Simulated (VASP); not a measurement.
# Co (P6_3/mmc) in VASP: notebook, part 2 of 2

VASP 6.6.1. The steps go on from the part before.

### 4 Single point, LDA

This run uses another cell than the first one, of 9.64 Å³/atom.

INCAR

```
SYSTEM = Co
PREC = Accurate
ENCUT = 600
EDIFF = 1E-6
ISMEAR = 1
SIGMA = 0.2
LREAL = .False.
LASPH = .True.
NELM = 120
ALGO = Normal
ISIF = 2
LWAVE = .False.
LCHARG = .False.
NBANDS = 16
GGA_COMPAT = .False.
```

KPOINTS

```
regular mesh
0
Gamma
  15 15 8
  0 0 0
```

POSCAR

```
Co
1.0
    2.3995686430      0.0000000000      0.0000000000
   -1.1997843215      2.0780874030      0.0000000000
    0.0000000000      0.0000000000      3.8656883379
Co
2
Direct
    0.3333333333      0.6666666667      0.2500000000
    0.6666666667      0.3333333333      0.7500000000
```

Potentials or basis: VASP PAW LDA potentials, release 64 (Co).

Run with:

```bash
cat potpaw_LDA.64/Co/POTCAR > POTCAR
mpirun -np 1 vasp_std > vasp.out
```

OUTCAR:

```text
SYSTEM = Co
   PREC = Accurate
   ENCUT = 600
   EDIFF = 1E-6
   ISMEAR = 1
   LREAL = .False.
   LASPH = .True.
   NELM = 120
   ISIF = 2

 ion  position               nearest neighbor table
   1  0.333  0.667  0.250-   2 2.38   2 2.38   2 2.38   2 2.38   2 2.38   2 2.38
   2  0.667  0.333  0.750-   1 2.38   1 2.38   1 2.38   1 2.38   1 2.38   1 2.38

  LATTYP: Found a hexagonal cell.
 ALAT       =     2.3995686430
 C/A-ratio  =     1.6109930213

  Lattice vectors:

 A1 = (   2.3995686430,   0.0000000000,   0.0000000000)
 A2 = (  -1.1997843215,   2.0780874030,   0.0000000000)
 A3 = (   0.0000000000,   0.0000000000,   3.8656883379)

Analysis of symmetry for initial positions (statically):
[... 637 lines left out ...]
     16      26.4927      0.00000

 [... further k-points ...]
[... 5 lines left out ...]
  --------------------------------------------------------------------------------------
  -------------------------------------------------------------------------------------
  Total       -0.2595081     -0.2595081     -0.2324148     -0.0000000      0.0000000      0.0000000
  in kB      -21.5693789    -21.5693789    -19.3174831     -0.0000000      0.0000000      0.0000000
  external PRESSURE =     -20.8187470 kB  Pullay stress =       0.0000000 kB

 VOLUME and BASIS-vectors are now :
 -----------------------------------------------------------------------------
  energy-cutoff  :      600.00
  volume of cell :       19.28
      direct lattice vectors                 reciprocal lattice vectors
     2.399568643  0.000000000  0.000000000     0.416741568  0.240605857  0.000000000
    -1.199784321  2.078087403  0.000000000     0.000000000  0.481211713  0.000000000
     0.000000000  0.000000000  3.865688338     0.000000000  0.000000000  0.258686141

 POSITION                                       TOTAL-FORCE (eV/Angst)
 -----------------------------------------------------------------------------------
     -0.00000      1.38539      0.96642         0.000000      0.000000      0.000000
      1.19978      0.69270      2.89927        -0.000000     -0.000000      0.000000
 -----------------------------------------------------------------------------------
    total drift:                                0.000000     -0.000000     -0.000000

  FREE ENERGIE OF THE ION-ELECTRON SYSTEM (eV)
  ---------------------------------------------------
  free  energy   TOTEN  =       -16.0789123364 eV

  energy  without entropy=      -16.0816589403  energy(sigma->0) =      -16.07982787
```

OSZICAR:

```text
N       E                     dE             d eps       ncg     rms          rms(c)
DAV:   1     0.799825190207E+02    0.79983E+02   -0.92592E+03  4448   0.178E+03
DAV:   2    -0.162110474297E+02   -0.96194E+02   -0.88190E+02  4328   0.257E+02
DAV:   3    -0.187193620737E+02   -0.25083E+01   -0.24463E+01  5208   0.572E+01
DAV:   4    -0.187608974494E+02   -0.41535E-01   -0.41521E-01  6168   0.564E+00
DAV:   5    -0.187612722911E+02   -0.37484E-03   -0.37484E-03  5336   0.517E-01    0.165E+01
DAV:   6    -0.164694186038E+02    0.22919E+01   -0.10671E+01  4680   0.729E+01    0.475E+00
DAV:   7    -0.161288767437E+02    0.34054E+00   -0.14078E+00  5280   0.246E+01    0.220E+00
DAV:   8    -0.160857199388E+02    0.43157E-01   -0.17934E-02  7048   0.234E+00    0.708E-01
DAV:   9    -0.160790347752E+02    0.66852E-02   -0.12150E-03  6400   0.435E-01    0.814E-02
DAV:  10    -0.160789211968E+02    0.11358E-03   -0.91481E-05  5024   0.110E-01    0.360E-02
DAV:  11    -0.160789124107E+02    0.87861E-05   -0.61003E-06  6560   0.395E-02    0.500E-03
DAV:  12    -0.160789123364E+02    0.74329E-07   -0.61465E-07  3296   0.119E-02
   1 F= -.16078912E+02 E0= -.16079828E+02  d E =0.274660E-02
```

It used 46 s of CPU time on 1 thread of Intel Xeon 8481C (shared host).

What came out:

| Quantity | Value |
| --- | --- |
| Free energy | -16.0789 eV |
| Pressure | -2.1 GPa |
| Band gap on the k mesh | zero (bands 9 and 10 overlap by 1.74 eV) |

Levels at points of the mesh, in eV from the Fermi level:
```
           k point  band 6  band 7  band 8  band 9  band 10  band 11  band 12  band 13
(0.00, 0.00, 0.00)   -1.72   -1.72   -1.30   -1.30    -0.07     0.10     0.10     7.93
(0.00, 0.00, 0.50)   -2.22   -2.22   -2.22   -0.28    -0.28    -0.28    -0.28    16.70
```

Caveat: the run has no spin polarisation.

### 5 Single point, LDA, collinear spin, ferromagnetic start

INCAR

```
SYSTEM = Co
PREC     = Accurate       ! precision mode
ENCUT    = 690            ! plane-wave cutoff, eV
EDIFF    = 1E-6           ! SCF threshold, eV
ISMEAR   = -1             ! smearing method
SIGMA    = 0.05           ! smearing width, eV
LREAL    = .FALSE.        ! projectors in reciprocal space
LASPH    = .TRUE.         ! aspherical terms in the spheres
NELM     = 200            ! most SCF steps
ALGO     = Normal         ! electronic algorithm
ISIF     = 2              ! what is computed and relaxed
LWAVE    = .FALSE.        ! write WAVECAR
LCHARG   = .FALSE.        ! write CHGCAR
ISPIN    = 2              ! spin polarisation
MAGMOM   = 1.558 1.558    ! initial moments
LORBIT   = 11             ! projections on sites
LMAXMIX  = 4              ! l up to which the mixer works
NBANDS   = 28             ! bands
GGA_COMPAT= .FALSE.
```

KPOINTS

```
regular mesh
0
G
  15 15 8
  0 0 0
```

POSCAR

```
Co
1.0
    2.4273810165      0.0000000000      0.0000000000
   -1.2136905082      2.1021736250      0.0000000000
    0.0000000000      0.0000000000      3.9230481332
Co
2
Direct
    0.3333333333      0.6666666667      0.2500000000
    0.6666666667      0.3333333333      0.7500000000
```

Potentials or basis: VASP PAW LDA potentials, release 64 (Co_sv).

Run with:

```bash
cat potpaw_LDA.64/Co_sv/POTCAR > POTCAR
mpirun -np 1 vasp_std > vasp.out
```

Run time: 2.3 min. Hardware: 1 thread of Intel Xeon Platinum 8488C (Sapphire Rapids), shared host; peak memory 0.25 GiB.

The run converged. Its results:

| Item | Value |
| --- | --- |
| Free energy | -16.3607 eV |
| Pressure | -1.3 GPa |
| Net moment | 2.99 μB per cell |
| Site moments | Co +1.52 μB |
| Valence electrons inside the program's atomic spheres | Co 15.14 |

Stress tensor (GPa, compression positive):
```
-0.97  0.00  0.00
 0.00 -0.97  0.00
 0.00  0.00 -1.90
```

Levels at points of the mesh, in eV from the Fermi level:
Spin up:
```tsv
k point	band 14	band 15	band 16	band 17	band 18	band 19	band 20	band 21	band 22	band 23
(0.00, 0.00, 0.00)	-2.19	-2.19	-1.78	-1.78	-0.50	-0.50	-0.16	7.18	22.54	25.76
(0.00, 0.00, 0.50)	-2.63	-2.63	-2.63	-0.86	-0.86	-0.86	-0.86	15.94	15.94	23.29
```
Spin down:
| k point | band 11 | band 12 | band 13 | band 14 | band 15 | band 16 | band 17 | band 18 | band 19 | band 20 |
| --- | --- | --- | --- | --- | --- | --- | --- | --- | --- | --- |
| (0.00, 0.00, 0.00) | -1.20 | -1.18 | -1.18 | -0.77 | -0.77 | -0.30 | -0.30 | 0.01 | 1.08 | 1.08 |
| (0.00, 0.00, 0.50) | -1.78 | -1.78 | -1.26 | -1.26 | -1.26 | -1.26 | 0.70 | 0.70 | 0.70 | 0.70 |

### 6 Single point, LDA

This run uses another cell than the first one, of 9.64 Å³/atom.

INCAR

```
PREC     = Accurate       # precision mode
ENCUT    = 600            # plane-wave cutoff, eV
EDIFF    = 1E-6           # SCF threshold, eV
ISMEAR   = 1              # smearing method
SIGMA    = 0.03           # smearing width, eV
LREAL    = F              # projectors in reciprocal space
LASPH    = T              # aspherical terms in the spheres
NELM     = 120            # most SCF steps
ALGO     = Normal         # electronic algorithm
ISIF     = 2              # what is computed and relaxed
LWAVE    = F              # write WAVECAR
LCHARG   = F              # write CHGCAR
NBANDS   = 16             # bands
GGA_COMPAT= F
```

KPOINTS

```
regular mesh
0
Gamma
  15 15 8
```

POSCAR

```
Co
1.0
    2.3995686430      0.0000000000      0.0000000000
   -1.1997843215      2.0780874030      0.0000000000
    0.0000000000      0.0000000000      3.8656883379
Co
2
Direct
    0.3333333333      0.6666666667      0.2500000000
    0.6666666667      0.3333333333      0.7500000000
```

Potentials or basis: VASP PAW LDA potentials, release 64 (Co).

Run with:

```bash
cat potpaw_LDA.64/Co/POTCAR > POTCAR
mpirun -np 1 vasp_std > vasp.out
```

OUTCAR:

```text
PREC = Accurate
   ENCUT = 600
   EDIFF = 1E-6
   ISMEAR = 1
   LREAL = F
   LASPH = T
   NELM = 120
   ISIF = 2

 ion  position               nearest neighbor table
   1  0.333  0.667  0.250-   2 2.38   2 2.38   2 2.38   2 2.38   2 2.38   2 2.38
   2  0.667  0.333  0.750-   1 2.38   1 2.38   1 2.38   1 2.38   1 2.38   1 2.38

  LATTYP: Found a hexagonal cell.
 ALAT       =     2.3995686430
 C/A-ratio  =     1.6109930213

  Lattice vectors:

 A1 = (   2.3995686430,   0.0000000000,   0.0000000000)
 A2 = (  -1.1997843215,   2.0780874030,   0.0000000000)
 A3 = (   0.0000000000,   0.0000000000,   3.8656883379)

Analysis of symmetry for initial positions (statically):
=====================================================================
 Subroutine PRICEL returns:
 Original cell was already a primitive cell.

 Routine SETGRP: Setting up the symmetry group for a
 hexagonal supercell.

 Subroutine GETGRP returns: Found 24 space group operations
 (whereof 12 operations were pure point group operations)
 out of a pool of 24 trial point group operations.

The static configuration has the point symmetry D_3d.
 The point group associated with its full space group is D_6h.

[... 156 lines left out ...]
  ext. energy  EPLUGINS =         0.00000000
  ---------------------------------------------------
  free energy    TOTEN  =       -16.07909263 eV

  energy without entropy =      -16.07911403  energy(sigma->0) =      -16.07909976

 E-fermi :  11.7729     XC(G=0): -14.4631

 val. band max:       11.7649743719   @ k =   0.3333   0.3333   0.1250
 cond. band min:      11.7743066622   @ k =   0.4000   0.2000   0.2500
 fundamental gap:      0.0093322902
 Fermi energy:        11.7728917926

 k-point     1 :       0.0000    0.0000    0.0000
  band No.  band energies     occupation
      1       2.1779      2.00000
      2       6.4119      2.00000
      3       9.6194      2.00000
      4       9.6538      2.00000
      5       9.6538      2.00000
      6      10.0654      2.00000
[... 433 lines left out ...]
      3       7.4850      2.00000
      4       8.5833      2.00000
      5       9.2330      2.00000
      6       9.5060      2.00000
[... 8 lines left out ...]
     15      24.4335      0.00000
     16      26.4905      0.00000

 [... further k-points ...]
[... 5 lines left out ...]
  --------------------------------------------------------------------------------------
  -------------------------------------------------------------------------------------
  Total       -0.2369514     -0.2369514     -0.2666095      0.0000000     -0.0000000      0.0000000
  in kB      -19.6945508    -19.6945508    -22.1596221      0.0000000     -0.0000000      0.0000000
  external PRESSURE =     -20.5162413 kB  Pullay stress =       0.0000000 kB

 VOLUME and BASIS-vectors are now :
 -----------------------------------------------------------------------------
  energy-cutoff  :      600.00
  volume of cell :       19.28
      direct lattice vectors                 reciprocal lattice vectors
     2.399568643  0.000000000  0.000000000     0.416741568  0.240605857  0.000000000
    -1.199784321  2.078087403  0.000000000     0.000000000  0.481211713  0.000000000
     0.000000000  0.000000000  3.865688338     0.000000000  0.000000000  0.258686141

 POSITION                                       TOTAL-FORCE (eV/Angst)
 -----------------------------------------------------------------------------------
     -0.00000      1.38539      0.96642        -0.000000     -0.000000      0.000000
      1.19978      0.69270      2.89927         0.000000      0.000000      0.000000
 -----------------------------------------------------------------------------------
    total drift:                                0.000000     -0.000000     -0.000000

  FREE ENERGIE OF THE ION-ELECTRON SYSTEM (eV)
  ---------------------------------------------------
  free  energy   TOTEN  =       -16.0790926281 eV

  energy  without entropy=      -16.0791140341  energy(sigma->0) =      -16.07909976
```

stdout:

```text
POSCAR found type information on POSCAR Co
 POSCAR found :  1 types and       2 ions
 scaLAPACK will be used
 LDA part: xc-table for (Slater(with rela. corr.)+CA(PZ))
 , standard interpolation
 POSCAR, INCAR and KPOINTS ok, starting setup
 FFT: planning ... GRIDC
 FFT: planning ... GRID_SOFT
 FFT: planning ... GRID
 WAVECAR not read
 entering main loop
```

Run time: 23 s. Hardware: 1 thread of Intel Xeon 8481C, shared host; peak memory 0.16 GiB.

What came out:

```
Free energy            : -16.0791 eV
Pressure               : -2.1 GPa
Band gap on the k mesh : zero (bands 9 and 10 overlap by 1.74 eV)
```

Levels at points of the mesh, in eV from the Fermi level:
```csv
k point,band 6,band 7,band 8,band 9,band 10,band 11,band 12,band 13
"(0.00, 0.00, 0.00)",-1.71,-1.71,-1.30,-1.30,-0.07,0.10,0.10,7.94
"(0.00, 0.00, 0.50)",-2.21,-2.21,-2.21,-0.28,-0.28,-0.28,-0.28,16.71
```

Caveat: the run has no spin polarisation.

### 7 Summary

| potentials or basis | spin | cell | cutoff (eV) | smearing | gap on the mesh (eV) | pressure (GPa) | moment (μB) |
| --- | --- | --- | --- | --- | --- | --- | --- |
| VASP PAW LDA potentials, release 64 (Co_sv) | collinear, ferromagnetic start | a = 2.427, b = 2.427, c = 3.923 Å, angles 90.0, 90.0, 120.0°, 2 atoms | 690 | methfessel-paxton 0.6 eV | none | -3.4 | 2.78 |
| VASP PAW LDA potentials, release 64 (Co_sv) | collinear, ferromagnetic start | a = 2.427, b = 2.427, c = 3.923 Å, angles 90.0, 90.0, 120.0°, 2 atoms | 690 | methfessel-paxton 0.01 eV | none | -1.1 | 3.02 |
| VASP PAW LDA potentials, release 64 (Co) | off | a = 2.400, b = 2.400, c = 3.866 Å, angles 90.0, 90.0, 120.0°, 2 atoms | 600 | methfessel-paxton 0.2 eV | none | -2.1 | - |
| VASP PAW LDA potentials, release 64 (Co_sv) | collinear, ferromagnetic start | a = 2.427, b = 2.427, c = 3.923 Å, angles 90.0, 90.0, 120.0°, 2 atoms | 690 | fermi-dirac 0.05 eV | none | -1.3 | 2.99 |
| VASP PAW LDA potentials, release 64 (Co) | off | a = 2.400, b = 2.400, c = 3.866 Å, angles 90.0, 90.0, 120.0°, 2 atoms | 600 | methfessel-paxton 0.03 eV | none | -2.1 | - |

Alike in all rows: task single point; level LDA; k mesh 15 × 15 × 8.

Caveats: the cell stands under tension (at least some runs); so wide a smearing shifts energies and pressures (at least some runs).

Absolute energies hang on the potentials; compare differences alone.
